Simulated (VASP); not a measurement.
A run of VASP 6.6.1:

The input INCAR:

```
ALGO = Normal
EDIFF = 1E-6
ENCUT = 520
GGA = PE
ISIF = 2
ISMEAR = 0
LASPH = True
LCHARG = False
LREAL = False
LWAVE = False
NBANDS = 12
NELM = 60
PREC = Accurate
SIGMA = 0.1
```

KPOINTS

```
k-points
0
Gamma
  26 26 26
```

POSCAR

```
Cu
1.0
   -1.4422942376      1.4422942376      1.4422942376
    1.4422942376     -1.4422942376      1.4422942376
    1.4422942376      1.4422942376     -1.4422942376
Cu
1
Direct
    0.0000000000      0.0000000000      0.0000000000
```

Potentials or basis: VASP PAW PBE potentials, release 64 (Cu).

Command:

```sh
$ cat potpaw_PBE.64/Cu/POTCAR > POTCAR
$ mpirun -np 1 vasp_std > vasp.out
```

Hardware: 1 thread of Intel(R) Xeon(R) 6975P-C (Granite Rapids) (shared host).

**Question.** How long does it take, and how much memory?

**Answer.** Run time: 33 s on 1 thread of Intel(R) Xeon(R) 6975P-C (Granite Rapids), with other jobs on the host, peak memory 0.18 GiB. Counts: scf iterations 12, k points 511.
